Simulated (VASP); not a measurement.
# C (Fd-3m) in VASP: notebook, part 3 of 3

VASP 6.6.1. The steps go on from the part before.

## (6) Relaxation of cell and atoms, PBE+D3(BJ), target pressure 4 GPa, at which the enthalpy is minimised

This run uses another cell than the first one, of 5.58 Å³/atom.

INCAR

```
  ALGO = Normal
  EDIFF = 1E-7
  EDIFFG = -0.004
  ENCUT = 600
  GGA = PE
  GGA_COMPAT = False
  IBRION = 2
  ISIF = 3
  ISMEAR = 0
  IVDW = 12
  LASPH = True
  LCHARG = False
  LREAL = False
  LWAVE = False
  NELM = 120
  NELMIN = 4
  NSW = 70
  PREC = Accurate
  PSTRESS = 40.0
  SIGMA = 0.02
```

KPOINTS

```
k-points
0
Gamma
  18 18 18
```

POSCAR

```
C
1.0
    0.0000000000      1.7731621341      1.7731621341
    1.7731621341      0.0000000000      1.7731621341
    1.7731621341      1.7731621341      0.0000000000
C
2
Direct
    0.0000000000      0.0000000000      0.0000000000
    0.2500000000      0.2500000000      0.2500000000
```

Potentials or basis: VASP PAW PBE potentials, release 64 (C).

Started as:

```sh
cat potpaw_PBE.64/C/POTCAR > POTCAR
mpirun -np 1 vasp_std > vasp.out
```

OUTCAR:

```text
EDIFF = 1E-7
   EDIFFG = -0.004
   ENCUT = 600
   GGA = PE
   IBRION = 2
   ISIF = 3
   ISMEAR = 0
   IVDW = 12
   LASPH = True
   LREAL = False
   NELM = 120
   NELMIN = 4
   NSW = 70
   PREC = Accurate
   PSTRESS = 40.0
 IVDW          = 12

 ion  position               nearest neighbor table
   1  0.000  0.000  0.000-   2 1.54   2 1.54   2 1.54   2 1.54
   2  0.250  0.250  0.250-   1 1.54   1 1.54   1 1.54   1 1.54

  LATTYP: Found a face centered cubic cell.
 ALAT       =     3.5463242682

[... 457 lines left out ...]

 Edisp (eV)   -0.38922

 E8    (eV) :    -0.1120

  FORCE on cell =-STRESS in cart. coord.  units (eV):
  Direction    XX          YY          ZZ          XY          YZ          ZX
  --------------------------------------------------------------------------------------
  -------------------------------------------------------------------------------------
  Total       0.28251     0.28251     0.28251    -0.00000    -0.00000     0.00000
  in kB      40.59471    40.59471    40.59471    -0.00000    -0.00000     0.00000
  external pressure =        0.59 kB  Pullay stress =       40.00 kB

 VOLUME and BASIS-vectors are now :
 -----------------------------------------------------------------------------
  energy-cutoff  :      600.00
  volume of cell :       11.15
      direct lattice vectors                 reciprocal lattice vectors
     0.000000000  1.773162134  1.773162134    -0.281982110  0.281982110  0.281982110
     1.773162134  0.000000000  1.773162134     0.281982110 -0.281982110  0.281982110
     1.773162134  1.773162134  0.000000000     0.281982110  0.281982110 -0.281982110

 POSITION                                       TOTAL-FORCE (eV/Angst)
 -----------------------------------------------------------------------------------
      0.00000      0.00000      0.00000         0.000000      0.000000      0.000000
      0.88658      0.88658      0.88658        -0.000000     -0.000000     -0.000000
 -----------------------------------------------------------------------------------
    total drift:                                0.000000      0.000000      0.000000

  FREE ENERGIE OF THE ION-ELECTRON SYSTEM (eV)
  ---------------------------------------------------
  free  energy   TOTEN  =       -18.5715700230 eV

  energy  without entropy=      -18.5715700230  energy(sigma->0) =      -18.57157002

  enthalpy is  TOTEN    =       -18.2931985358 eV   P V=        0.2783714872

 reached required accuracy - stopping structural energy minimisation
```

OSZICAR:

```text
N       E                     dE             d eps       ncg     rms          rms(c)
DAV:   1     0.277863511869E+01    0.27786E+01   -0.55999E+03  3184   0.112E+03
DAV:   2    -0.187113280732E+02   -0.21490E+02   -0.20417E+02  4872   0.123E+02
DAV:   3    -0.188535856103E+02   -0.14226E+00   -0.14226E+00  3384   0.131E+01
DAV:   4    -0.188537981851E+02   -0.21257E-03   -0.21257E-03  4512   0.531E-01
DAV:   5    -0.188537982403E+02   -0.55128E-07   -0.55128E-07  3312   0.613E-03    0.565E+00
DAV:   6    -0.183503581804E+02    0.50344E+00   -0.38478E-01  3240   0.499E+00    0.339E+00
DAV:   7    -0.181810328748E+02    0.16933E+00   -0.42309E-01  3680   0.534E+00    0.784E-01
DAV:   8    -0.181823196674E+02   -0.12868E-02   -0.18417E-03  3216   0.511E-01    0.472E-02
DAV:   9    -0.181823336452E+02   -0.13978E-04   -0.13174E-04  4608   0.103E-01    0.272E-02
DAV:  10    -0.181823462315E+02   -0.12586E-04   -0.13395E-05  3184   0.433E-02    0.640E-03
DAV:  11    -0.181823460865E+02    0.14495E-06   -0.40202E-08  4400   0.225E-03    0.134E-03
DAV:  12    -0.181823460815E+02    0.50468E-08   -0.99463E-09  1560   0.129E-03
   1 F= -.18293199E+02 E0= -.18293199E+02  d E =-.182932E+02
```

CONTCAR:

```text
C
   1.00000000000000
     0.0000000000000000    1.7731621340999999    1.7731621340999999
     1.7731621340999999    0.0000000000000000    1.7731621340999999
     1.7731621340999999    1.7731621340999999    0.0000000000000000
  C
     2
Direct
     0.0000000000000000    0.0000000000000000    0.0000000000000000
     0.2500000000000000    0.2500000000000000    0.2500000000000000

  0.00000000E+00  0.00000000E+00  0.00000000E+00
  0.00000000E+00  0.00000000E+00  0.00000000E+00
```

Wall time 20 s (1 thread of Intel Xeon 8481C, shared host); peak memory 0.14 GiB.

Results:

- Free energy: -18.5716 eV
- Pressure after relaxing: 4.1 GPa
- Band gap on the k mesh: 4.19 eV (least direct gap 5.64 eV)
- Dispersion energy per atom: -0.195 eV

Final structure:
```
CELL_PARAMETERS angstrom
0.00000 1.77316 1.77316
1.77316 0.00000 1.77316
1.77316 1.77316 0.00000
ATOMIC_POSITIONS crystal
C 0.00000 0.00000 0.00000
C 0.25000 0.25000 0.25000
```

Caveat: the relaxation stopped at its first step, so nothing moved; the cell is relaxed towards a set pressure, so the run minimises the enthalpy, not the energy.

## (7) Overview

| task | cell | gap on the mesh (eV) | pressure (GPa) |
| --- | --- | --- | --- |
| relaxation of cell and atoms | relaxed to 0.96 GPa from a = 2.511 Å, angles 60.0°, 2 atoms | 4.17 | 1.0 |
| relaxation of cell and atoms | relaxed to 2.4 GPa from a = 2.508 Å, angles 60.0°, 2 atoms | 4.18 | 2.4 |
| single point | a = 2.500 Å, angles 60.0°, 2 atoms | 4.20 | 8.1 |
| single point | a = 2.508 Å, angles 60.0°, 2 atoms | 4.19 | 4.1 |
| relaxation of cell and atoms | relaxed to 4 GPa from a = 2.508 Å, angles 60.0°, 2 atoms | 4.19 | 4.1 |

Alike in all rows: level PBE+D3(BJ); potentials or basis VASP PAW PBE potentials, release 64 (C); no spin polarisation; k mesh 18 × 18 × 18; cutoff (eV) 600; smearing gaussian 0.02 eV.

Caveats: the cell is relaxed towards a set pressure, so the run minimises the enthalpy, not the energy (at least some runs); the cell stands under pressure (at least some runs); the relaxation stopped at its first step, so nothing moved (at least some runs).

Total energies depend on the potentials used, so only differences within one code and one set of settings carry meaning.
